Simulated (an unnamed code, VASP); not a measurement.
## One calculation of Sn, two programs

INCAR

```
PREC = Accurate
ENCUT = 600
EDIFF = 1E-6
ISMEAR = -1
SIGMA = 0.05
LREAL = False
LASPH = True
NELM = 100
ALGO = Fast
ISIF = 3
LWAVE = False
LCHARG = False
GGA = CA
IBRION = 2
NSW = 60
EDIFFG = -0.01
```

Contents of KPOINTS:

```
regular mesh
0
Gamma
  7 7 7
```

File POSCAR:

```
Sn
1.0
    0.0000000000      3.2333428000      3.2333428000
    3.2333428000      0.0000000000      3.2333428000
    3.2333428000      3.2333428000      0.0000000000
Sn
2
Direct
    0.7500000000      0.7500000000      0.7500000000
    0.5000000000      0.5000000000      0.5000000000
```

The input input.yaml:

```yaml
crystal:
  lattice:
    - [0.0, 3.2333428, 3.2333428]
    - [3.2333428, 0.0, 3.2333428]
    - [3.2333428, 3.2333428, 0.0]
  atoms:
    - { symbol: Sn, position: [0.75, 0.75, 0.75] }
    - { symbol: Sn, position: [0.5, 0.5, 0.5] }
hamiltonian:
  xc: lda
  pseudopotentials: { kind: paw }
kpoints:
  mp_grid: { grid: [7, 7, 7] }
scf:
  occupations: { method: fermi_dirac, width: 0.05 }
output:
  forces: true
  stress: true
  write_density: true
  write_potential: true
  elf: true
  volumetric_format: npy
relax:
  f_tol: 0.01
  max_steps: 40
  cell: { stress_tol: 0.05 }
```

Alike in both runs: task relaxation of cell and atoms; functional LDA; k mesh 7 × 7 × 7; occupations fermi-dirac, width 0.05 eV; no spin polarisation.

```csv
,VASP,unnamed code
version,VASP 6.6.1,unnamed code
potentials or method,"VASP PAW LDA potentials, release 64 (Sn_d)",unnamed-code PAW
plane-wave cutoff (eV),600,420
valence electrons in the cell,28,28
```

```tsv
	VASP	unnamed code	unnamed code less VASP
gap on the k mesh at the Fermi level, each at its own relaxed structure (eV)	none	none	-
relaxed volume (Å³/atom)	33.95	33.93	-0.022
relaxed length of the cell vector where the two differ most in proportion (Å)	4.579	4.578	-0.0010
```

LDA's correlation is that of Perdew and Zunger in VASP and of Perdew and Wang (1992) in the unnamed code. A gap of «none» marks a metal or a gap that the smearing closes.

Noted on the unnamed code's run: the plane-wave basis is chosen anew once the cell has moved, so the energies of steps on either side of that aren't comparable.

Cost of the runs:

|  | VASP | unnamed code |
| --- | --- | --- |
| wall time | not given | 13 s |
| run on | 1 core | 2 threads |
| processor | Intel Xeon Platinum 8488C (Sapphire Rapids) | Intel Xeon at 2.5 GHz (Skylake/Cascade Lake) |
| launch command | `mpirun -np 1 vasp_std > vasp.out` | `dft run input.yaml --threads 2 --pin off --max-ram 5632MiB --backend cpu --events-out ev --progress --plain --runs-dir out` |

Each run was timed once on a host shared with other jobs, which can slow it. The unnamed code's time covers its whole relaxation, of 4 steps. The unnamed code was a development build.
